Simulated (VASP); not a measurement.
# C2SO2 in VASP: notebook, part 2 of 2

VASP 6.6.1. Earlier steps stand in the parts before.

**3. Single point, LDA**

Contents of INCAR:

```
SYSTEM = C2SO2
  PREC = Accurate
  ENCUT = 1000
  EDIFF = 1E-6
  ISMEAR = -1
  SIGMA = 0.02
  LREAL = Auto
  LASPH = .True.
  NELM = 120
  ALGO = Normal
  ISIF = 2
  LWAVE = .False.
  LCHARG = .False.
  NBANDS = 52
  GGA_COMPAT = .False.
```

Contents of KPOINTS:

```
Automatic mesh
0
Gamma
  1 1 1
  0 0 0
```

Contents of POSCAR:

```
C2SO2
1.0
    7.5066610000      0.0000000000      0.0000000000
    0.0000000000      7.5066610000      0.0000000000
    0.0000000000      0.0000000000      7.5066610000
O C S
6 6 3
Direct
    0.7736861968      0.6967145579      0.1977310551
   -0.0615453395      0.9533133307      0.6156665394
    0.1199867691      0.2332994656      0.6742278624
    0.7955068172      0.5902890779      0.6655422431
    0.7145520492      0.2031529065      0.7342945152
    0.2400534672      0.1859681688      0.3197027280
    0.6717367415      0.5755688181      0.2342852568
    0.0400977212      0.8414793208      0.6023983233
    0.1921093813      0.2939522645      0.8087883548
    0.8836285534      0.5190590064      0.5682419920
    0.6000270959      0.1155507089      0.7175360656
    0.2665898993      0.1217052429      0.1841031585
    0.5492588516      0.4231708345      0.3063279399
    0.1828909018      0.7015902277      0.6621319386
    0.2883039477      0.4283662203      0.9268701491
```

Potentials or basis: VASP PAW LDA potentials, release 64 (O_h, C_h, S).

Run with:

```bash
> cat potpaw_LDA.64/O_h/POTCAR potpaw_LDA.64/C_h/POTCAR potpaw_LDA.64/S/POTCAR > POTCAR
> mpirun -np 1 vasp_gam > vasp.out
```

OUTCAR:

```text
SYSTEM = C2SO2
   PREC = Accurate
   ENCUT = 1000
   EDIFF = 1E-6
   ISMEAR = -1
   LREAL = Auto
   LASPH = .True.
   NELM = 120
   ISIF = 2

 ion  position               nearest neighbor table
   1  0.774  0.697  0.198-   7 1.22
   2  0.938  0.953  0.616-   8 1.14
   3  0.120  0.233  0.674-   9 1.23
   4  0.796  0.590  0.666-  10 1.12
   5  0.715  0.203  0.734-  11 1.09
   6  0.240  0.186  0.320-  12 1.14
   7  0.672  0.576  0.234-   1 1.22  13 1.56
   8  0.040  0.841  0.602-   2 1.14  14 1.57
   9  0.192  0.294  0.809-   3 1.23  15 1.52
  10  0.884  0.519  0.568-   4 1.12
  11  0.600  0.116  0.718-   5 1.09
  12  0.267  0.122  0.184-   6 1.14
  13  0.549  0.423  0.306-   7 1.56
  14  0.183  0.702  0.662-   8 1.57
  15  0.288  0.428  0.927-   9 1.52

  LATTYP: Found a simple cubic cell.
[... 198 lines left out ...]
      6     -23.6179      2.00000
[... 43 lines left out ...]
     50       2.1050      0.00000
     51       2.3431      0.00000
 [bands above 51 left out]

------------------------ aborting loop because EDIFF is reached ----------------------------------------

  FORCE on cell =-STRESS in cart. coord.  units (eV):
  Direction    XX          YY          ZZ          XY          YZ          ZX
  --------------------------------------------------------------------------------------
  -------------------------------------------------------------------------------------
  Total        4.1740982      1.8523239     -4.6126237     -1.4975277      0.5962038      0.0753029
  in kB       15.8100351      7.0159599    -17.4710175     -5.6721150      2.2582131      0.2852213
  external PRESSURE =       1.7849925 kB  Pullay stress =       0.0000000 kB

 VOLUME and BASIS-vectors are now :
 -----------------------------------------------------------------------------
  energy-cutoff  :     1000.00
  volume of cell :      423.00
      direct lattice vectors                 reciprocal lattice vectors
     7.506661000  0.000000000  0.000000000     0.133215021  0.000000000  0.000000000
     0.000000000  7.506661000  0.000000000     0.000000000  0.133215021  0.000000000
     0.000000000  0.000000000  7.506661000     0.000000000  0.000000000  0.133215021

 POSITION                                       TOTAL-FORCE (eV/Angst)
 -----------------------------------------------------------------------------------
      5.80780      5.23000      1.48430        -3.082026     -3.575014      0.751472
      7.04466      7.15620      4.62160        -1.966170      1.421131     -1.107369
      0.90070      1.75130      5.06120         2.119315      1.063419      4.922950
      5.97160      4.43110      4.99600        -1.243047      0.462726      1.059167
      5.36390      1.52500      5.51210         4.014738      3.152764      0.685142
      1.80200      1.39600      2.39990         0.226450     -0.704345     -1.393791
      5.04250      4.32060      1.75870         2.677581      2.945754     -0.137246
      0.30100      6.31670      4.52200         2.237581     -1.057397      1.877597
      1.44210      2.20660      6.07130        -2.608656     -1.265664     -6.323444
      6.63310      3.89640      4.26560         0.507931     -0.954923     -1.103940
      4.50420      0.86740      5.38630        -4.173053     -3.023372     -0.600430
      2.00120      0.91360      1.38200        -0.367184      0.462544      1.473490
      4.12310      3.17660      2.29950         0.503032      0.749588     -0.612557
      1.37290      5.26660      4.97040         0.462184      0.108569     -1.050638
      2.16420      3.21560      6.95770         0.691325      0.214221      1.559599
 -----------------------------------------------------------------------------------
    total drift:                                0.003844     -0.005699      0.002852

  FREE ENERGIE OF THE ION-ELECTRON SYSTEM (eV)
  ---------------------------------------------------
  free  energy   TOTEN  =      -110.3359221150 eV

  energy  without entropy=     -110.3359221149  energy(sigma->0) =     -110.33592211
```

OSZICAR:

```text
N       E                     dE             d eps       ncg     rms          rms(c)
DAV:   1     0.104460721456E+04    0.10446E+04   -0.53222E+04   104   0.221E+03
DAV:   2     0.102635591045E+03   -0.94197E+03   -0.90173E+03   148   0.345E+02
DAV:   3    -0.104820223111E+03   -0.20746E+03   -0.20374E+03   136   0.180E+02
DAV:   4    -0.117230999118E+03   -0.12411E+02   -0.12101E+02   136   0.457E+01
DAV:   5    -0.117581757925E+03   -0.35076E+00   -0.34836E+00   156   0.746E+00    0.305E+01
DAV:   6    -0.111521716521E+03    0.60600E+01   -0.19295E+01   124   0.232E+01    0.148E+01
DAV:   7    -0.110556762811E+03    0.96495E+00   -0.31931E+00   136   0.108E+01    0.971E+00
DAV:   8    -0.110387230860E+03    0.16953E+00   -0.19255E+00   120   0.600E+00    0.203E+00
DAV:   9    -0.110332853181E+03    0.54378E-01   -0.21068E-01   132   0.284E+00    0.969E-01
DAV:  10    -0.110336277142E+03   -0.34240E-02   -0.92045E-02   120   0.141E+00    0.547E-01
DAV:  11    -0.110335198715E+03    0.10784E-02   -0.67545E-03   152   0.505E-01    0.211E-01
DAV:  12    -0.110335487497E+03   -0.28878E-03   -0.19515E-03   128   0.215E-01    0.116E-01
DAV:  13    -0.110335781869E+03   -0.29437E-03   -0.30873E-04   132   0.859E-02    0.352E-02
DAV:  14    -0.110335847838E+03   -0.65970E-04   -0.78913E-05   136   0.488E-02    0.269E-02
DAV:  15    -0.110335901179E+03   -0.53340E-04   -0.41210E-05   148   0.336E-02    0.121E-02
DAV:  16    -0.110335920216E+03   -0.19037E-04   -0.17273E-05   144   0.212E-02    0.990E-03
DAV:  17    -0.110335921333E+03   -0.11177E-05   -0.32434E-06   112   0.104E-02    0.603E-03
DAV:  18    -0.110335922115E+03   -0.78169E-06   -0.33877E-06   100   0.956E-03
   1 F= -.11033592E+03 E0= -.11033592E+03  d E =-.460943E-10
```

Wall time 60 s (1 thread of AMD EPYC 7R13 (Zen 3), shared host); peak memory 0.67 GiB.

What came out:

* Free energy: -110.3359 eV
* Pressure: 0.2 GPa
* Largest force: 6.957 eV/Å

Forces on the atoms (eV/Å):
```
O   -3.082 -3.575  0.751
O   -1.966  1.421 -1.107
O    2.119  1.063  4.923
O   -1.243  0.463  1.059
O    4.015  3.153  0.685
O    0.226 -0.704 -1.394
C    2.678  2.946 -0.137
C    2.238 -1.057  1.878
C   -2.609 -1.266 -6.323
C    0.508 -0.955 -1.104
C   -4.173 -3.023 -0.600
C   -0.367  0.463  1.473
S    0.503  0.750 -0.613
S    0.462  0.109 -1.051
S    0.691  0.214  1.560
```

Levels at points of the mesh, in eV from the Fermi level:
| k point | band 36 | band 37 | band 38 | band 39 | band 40 | band 41 | band 42 | band 43 |
| --- | --- | --- | --- | --- | --- | --- | --- | --- |
| (0.00, 0.00, 0.00) | -1.36 | -1.21 | -0.80 | -0.48 | 2.90 | 3.55 | 3.64 | 3.80 |

Caveat: the k points lie up to 0.84 Å⁻¹ apart, too coarse for converged energies, forces and pressures.

**4. Single point, LDA**

This run uses another cell than the first one, of 12.22 Å³/atom.

Contents of INCAR:

```
  PREC = Accurate
  ENCUT = 1000
  EDIFF = 1E-6
  ISMEAR = -1
  SIGMA = 0.02
  LREAL = Auto
  LASPH = T
  NELM = 120
  ALGO = Normal
  ISIF = 2
  LWAVE = F
  LCHARG = F
  NBANDS = 52
  GGA_COMPAT = F
```

Contents of KPOINTS:

```
Automatic mesh
0
Gamma
  1 1 1
```

Contents of POSCAR:

```
C2SO2
1.0
    5.6807090000      0.0000000000      0.0000000000
    0.0000000000      5.6807090000      0.0000000000
    0.0000000000      0.0000000000      5.6807090000
O C S
6 6 3
Direct
    0.7496599456      0.6547246127      0.1428342835
   -0.1123979419      0.8850127687      0.5766357685
    0.0847253397      0.2309394831      0.6090612985
    0.7201213792      0.5565326441      0.7565252858
    0.6735074794      0.1275016904      0.8675325562
    0.1375708560      0.0010033959      0.2511658316
    0.7047711826      0.4753455951      0.2356043937
    0.0758884146      0.8282768929      0.6171588793
    0.1276601213      0.3123553768      0.7992136193
    0.7907815732      0.5379082083      0.5745233562
    0.5211673402      0.0932982133      0.7460160343
   -0.0601861493      0.0565422379      0.2180185607
    0.5353557100      0.2656534598      0.3600606896
    0.3306101404      0.7531454260      0.6690714134
    0.1753478307      0.4627063277      1.0416481464
```

Run with:

```bash
> cat potpaw_LDA.64/O_h/POTCAR potpaw_LDA.64/C_h/POTCAR potpaw_LDA.64/S/POTCAR > POTCAR
> mpirun -np 1 vasp_gam > vasp.out
```

Wall time 68 s (1 thread of Intel Xeon Platinum 8375C at 2.90GHz (Ice Lake), shared host); peak memory 0.35 GiB.

It converged, with:

| Item | Value |
| --- | --- |
| Free energy | -106.5579 eV |
| Pressure | 11.8 GPa |
| Largest force | 5.570 eV/Å |

Forces in eV/Å, atoms in the order of the input:
```
O   -0.628 -0.692  0.296
O   -2.088  1.776 -0.354
O    0.749  1.976  3.095
O   -1.524 -0.873  3.827
O    1.185 -0.364  1.319
O   -3.834  0.806 -2.007
C   -2.234  0.121  1.310
C    2.307 -1.265  0.897
C    0.345  1.264  0.786
C    1.266 -0.965 -3.159
C   -1.012  1.447 -0.267
C    5.211 -1.956 -0.204
S    1.011  1.709 -1.841
S   -0.328 -0.429 -0.935
S   -0.424 -2.556 -2.762
```

Stress tensor (GPa, compression positive):
```
 9.48 -0.22 -0.32
-0.22 15.21 -4.53
-0.32 -4.53 10.82
```

Levels at points of the mesh, in eV from the Fermi level:
```
           k point  band 35  band 36  band 37  band 38  band 39  band 40  band 41  band 42  band 43  band 44
(0.00, 0.00, 0.00)    -2.69    -1.98    -1.61    -1.01    -0.51     1.53     1.76     2.23     2.36     2.53
```

Caveat: the k points lie up to 1.11 Å⁻¹ apart, too coarse for converged energies, forces and pressures; the atoms stand as in a frame of molecular dynamics.

**5. Single point, LDA**

Contents of INCAR:

```
SYSTEM = C2SO2
  ALGO = Normal
  EDIFF = 1E-6
  ENCUT = 1000
  GGA_COMPAT = .False.
  ISIF = 2
  ISMEAR = -1
  LASPH = .True.
  LCHARG = .False.
  LREAL = Auto
  LWAVE = .False.
  NBANDS = 52
  NELM = 120
  PREC = Accurate
  SIGMA = 0.02
```

Contents of KPOINTS:

```
k-points
0
Gamma
  1 1 1
  0 0 0
```

Contents of POSCAR:

```
C2SO2
1.0
    7.5066610000      0.0000000000      0.0000000000
    0.0000000000      7.5066610000      0.0000000000
    0.0000000000      0.0000000000      7.5066610000
O C S
6 6 3
Direct
    0.7763638187      0.5908352595      0.0628908112
   -0.0115230993      1.0368791131      0.4894453073
    0.2108260917      0.3534727357      0.5971363300
    0.9046099191      0.4608973284      0.6688726186
    0.7902847884      0.1280729208      0.8585574865
    0.3764922913      0.0316918534      0.3407773443
    0.6931310739      0.5459551191      0.1907239450
    0.0607593709      0.9475984063      0.5988148392
    0.2676689410      0.3389789415      0.7390236485
    0.8988283872      0.5827357863      0.5851336566
    0.6908664185      0.2192452810      0.7861418013
    0.4071051031      0.0206882927      0.1911768761
    0.5958841088      0.4379044158      0.3470251287
    0.1694761492      0.8087883548      0.7087039098
    0.3111902882      0.3341698793      0.9400984006
```

Potentials or basis: VASP PAW LDA potentials, release 64 (O_h, C_h, S).

Run with:

```bash
> cat potpaw_LDA.64/O_h/POTCAR potpaw_LDA.64/C_h/POTCAR potpaw_LDA.64/S/POTCAR > POTCAR
> mpirun -np 1 vasp_gam > vasp.out
```

OUTCAR:

```text
SYSTEM = C2SO2
   EDIFF = 1E-6
   ENCUT = 1000
   ISIF = 2
   ISMEAR = -1
   LASPH = .True.
   LREAL = Auto
   NELM = 120
   PREC = Accurate

 ion  position               nearest neighbor table
   1  0.776  0.591  0.063-   7 1.19
   2  0.988  0.037  0.489-   8 1.19
   3  0.211  0.353  0.597-   9 1.15
   4  0.905  0.461  0.669-  10 1.11
   5  0.790  0.128  0.859-  11 1.15
   6  0.376  0.032  0.341-  12 1.15
   7  0.693  0.546  0.191-   1 1.19  13 1.60
   8  0.061  0.948  0.599-   2 1.19  14 1.56
   9  0.268  0.339  0.739-   3 1.15  15 1.54
  10  0.899  0.583  0.585-   4 1.11
  11  0.691  0.219  0.786-   5 1.15
  12  0.407  0.021  0.191-   6 1.15
  13  0.596  0.438  0.347-   7 1.60
  14  0.169  0.809  0.709-   8 1.56
  15  0.311  0.334  0.940-   9 1.54

  LATTYP: Found a simple cubic cell.
 ALAT       =     7.5066610000

  Lattice vectors:

 A1 = (   7.5066610000,   0.0000000000,   0.0000000000)
 A2 = (   0.0000000000,   7.5066610000,   0.0000000000)
 A3 = (   0.0000000000,   0.0000000000,   7.5066610000)

Analysis of symmetry for initial positions (statically):
=====================================================================
 Subroutine PRICEL returns:
 Original cell was already a primitive cell.

 Routine SETGRP: Setting up the symmetry group for a
 simple cubic supercell.

 Subroutine GETGRP returns: Found  1 space group operations
 (whereof  1 operations were pure point group operations)
 out of a pool of 48 trial point group operations.

The static configuration has the point symmetry C_1 .

Analysis of symmetry for dynamics (positions and initial velocities):
=====================================================================
 Subroutine PRICEL returns:
 Original cell was already a primitive cell.

[... 140 lines left out ...]
 non-spin polarized calculation
  energy-cutoff  :     1000.00
  volume of cell :      423.00
 maximum number of plane-waves:     15276
 NGX is ok and might be reduce to    80
   NGX = 39   NGY = 39   NGZ = 39

 number of electron      77.9999999 magnetization

 Free energy of the ion-electron system (eV)
  ---------------------------------------------------
  ext. energy  EPLUGINS =         0.00000000
  ---------------------------------------------------
  free energy    TOTEN  =      -111.23703128 eV

  energy without entropy =     -111.23703128  energy(sigma->0) =     -111.23703128

 E-fermi :  -2.8835     XC(G=0):  -6.3424

 val. band max:       -3.3932189412   @ k =   0.0000   0.0000   0.0000
 cond. band min:       0.7985722876   @ k =   0.0000   0.0000   0.0000
 fundamental gap:      4.1917912288
 Fermi energy:        -2.8834594489

 k-point     1 :       0.0000    0.0000    0.0000
  band No.  band energies     occupation
      1     -25.5220      2.00000
      2     -25.2580      2.00000
      3     -25.0253      2.00000
      4     -24.9306      2.00000
      5     -24.3381      2.00000
      6     -24.1987      2.00000
[... 43 lines left out ...]
     50       2.0214      0.00000
     51       2.2752      0.00000
 [bands above 51 left out]

------------------------ aborting loop because EDIFF is reached ----------------------------------------

  FORCE on cell =-STRESS in cart. coord.  units (eV):
  Direction    XX          YY          ZZ          XY          YZ          ZX
  --------------------------------------------------------------------------------------
  -------------------------------------------------------------------------------------
  Total       -2.4280481     -1.4130515     -6.9374340      1.2722286      2.5008752      1.9329320
  in kB       -9.1966035     -5.3521485    -26.2765920      4.8187602      9.4724471      7.3212755
  external PRESSURE =     -13.6084480 kB  Pullay stress =       0.0000000 kB

 VOLUME and BASIS-vectors are now :
 -----------------------------------------------------------------------------
  energy-cutoff  :     1000.00
  volume of cell :      423.00
      direct lattice vectors                 reciprocal lattice vectors
     7.506661000  0.000000000  0.000000000     0.133215021  0.000000000  0.000000000
     0.000000000  7.506661000  0.000000000     0.000000000  0.133215021  0.000000000
     0.000000000  0.000000000  7.506661000     0.000000000  0.000000000  0.133215021

 POSITION                                       TOTAL-FORCE (eV/Angst)
 -----------------------------------------------------------------------------------
      5.82790      4.43520      0.47210        -1.722989     -0.178887      2.590158
      7.42016      0.27684      3.67410         0.918153     -1.226702      2.320830
      1.58260      2.65340      4.48250         0.512192     -0.295003     -1.325696
      6.79060      3.45980      5.02100         0.041629     -1.956536      1.568523
      5.93240      0.96140      6.44490        -1.431577      1.301317     -0.989046
      2.82620      0.23790      2.55810         0.390440     -0.122679     -2.165742
      5.20310      4.09830      1.43170         0.903265     -1.399939     -1.252383
      0.45610      7.11330      4.49510        -0.443770      0.637287     -2.386033
      2.00930      2.54460      5.54760        -0.520704      0.306972      1.033005
      6.74720      4.37440      4.39240        -0.401396      2.078649     -1.635096
      5.18610      1.64580      5.90130         1.333636     -1.489865      0.967648
      3.05600      0.15530      1.43510        -0.399223      0.084559      2.204904
      4.47310      3.28720      2.60500         0.665151      1.506439     -1.446454
      1.27220      6.07130      5.32000        -0.226125      0.843079      0.228009
      2.33600      2.50850      7.05700         0.381316     -0.088691      0.287373
 -----------------------------------------------------------------------------------
    total drift:                                0.015228      0.001263      0.005450

  FREE ENERGIE OF THE ION-ELECTRON SYSTEM (eV)
  ---------------------------------------------------
  free  energy   TOTEN  =      -111.2370312785 eV

  energy  without entropy=     -111.2370312785  energy(sigma->0) =     -111.23703128
```

OSZICAR:

```text
N       E                     dE             d eps       ncg     rms          rms(c)
DAV:   1     0.105286890781E+04    0.10529E+04   -0.53025E+04   104   0.221E+03
DAV:   2     0.122560528451E+03   -0.93031E+03   -0.88921E+03   140   0.343E+02
DAV:   3    -0.106035024241E+03   -0.22860E+03   -0.22613E+03   160   0.178E+02
DAV:   4    -0.117572070887E+03   -0.11537E+02   -0.11387E+02   120   0.439E+01
DAV:   5    -0.117964979964E+03   -0.39291E+00   -0.38950E+00   160   0.784E+00    0.292E+01
DAV:   6    -0.112297881261E+03    0.56671E+01   -0.17432E+01   124   0.218E+01    0.143E+01
DAV:   7    -0.111425328836E+03    0.87255E+00   -0.25556E+00   128   0.100E+01    0.977E+00
DAV:   8    -0.111300627404E+03    0.12470E+00   -0.18609E+00   120   0.585E+00    0.189E+00
DAV:   9    -0.111232547480E+03    0.68080E-01   -0.21998E-01   136   0.289E+00    0.836E-01
DAV:  10    -0.111237952138E+03   -0.54047E-02   -0.10808E-01   120   0.145E+00    0.538E-01
DAV:  11    -0.111236450615E+03    0.15015E-02   -0.62481E-03   136   0.504E-01    0.216E-01
DAV:  12    -0.111236803559E+03   -0.35294E-03   -0.28980E-03   120   0.257E-01    0.112E-01
DAV:  13    -0.111236963612E+03   -0.16005E-03   -0.27858E-04   136   0.963E-02    0.458E-02
DAV:  14    -0.111236998513E+03   -0.34901E-04   -0.63020E-05   136   0.414E-02    0.169E-02
DAV:  15    -0.111237020874E+03   -0.22361E-04   -0.16127E-05   128   0.182E-02    0.117E-02
DAV:  16    -0.111237030877E+03   -0.10003E-04   -0.10038E-05   152   0.174E-02    0.697E-03
DAV:  17    -0.111237031279E+03   -0.40128E-06   -0.24750E-06   112   0.881E-03
   1 F= -.11123703E+03 E0= -.11123703E+03  d E =-.903282E-11
```

stdout:

```text
POSCAR found type information on POSCAR O C S
 POSCAR found :  3 types and      15 ions
 scaLAPACK will be used
 LDA part: xc-table for (Slater(with rela. corr.)+CA(PZ))
 , standard interpolation
 POSCAR, INCAR and KPOINTS ok, starting setup
 FFT: planning ... GRIDC
 FFT: planning ... GRID_SOFT
 FFT: planning ... GRID
 WAVECAR not read
 entering main loop
```

It took 68 s on 1 thread of AMD EPYC 7R13 (Zen 3), shared host; peak memory 0.67 GiB.

What came out:

* Free energy: -111.2370 eV
* Pressure: -1.4 GPa
* Largest force: 3.116 eV/Å

Forces on the atoms (eV/Å):
```
O   -1.723 -0.179  2.590
O    0.918 -1.227  2.321
O    0.512 -0.295 -1.326
O    0.042 -1.957  1.569
O   -1.432  1.301 -0.989
O    0.390 -0.123 -2.166
C    0.903 -1.400 -1.252
C   -0.444  0.637 -2.386
C   -0.521  0.307  1.033
C   -0.401  2.079 -1.635
C    1.334 -1.490  0.968
C   -0.399  0.085  2.205
S    0.665  1.506 -1.446
S   -0.226  0.843  0.228
S    0.381 -0.089  0.287
```

Caveat: the k points lie up to 0.84 Å⁻¹ apart, too coarse for converged energies, forces and pressures.

**6. The runs side by side**

| cell | pressure (GPa) | largest force (eV/Å) |
| --- | --- | --- |
| a = 7.507 Å, 15 atoms, atomic positions A | -0.5 | 0.49 |
| a = 7.507 Å, 15 atoms, atomic positions B | 0.2 | 6.96 |
| a = 5.681 Å, 15 atoms, atomic positions C | 11.8 | 5.57 |
| a = 7.507 Å, 15 atoms, atomic positions D | -1.4 | 3.12 |

Alike in all rows: task single point; level LDA; potentials or basis VASP PAW LDA potentials, release 64 (O_h, C_h, S); no spin polarisation; k mesh 1 × 1 × 1; cutoff (eV) 1000; smearing fermi-dirac 0.02 eV.

Caveats: all runs use coarse meshes; the atoms stand as in a frame of molecular dynamics (at least some runs).

Total energies depend on the potentials used, so only differences within one code and one set of settings carry meaning.
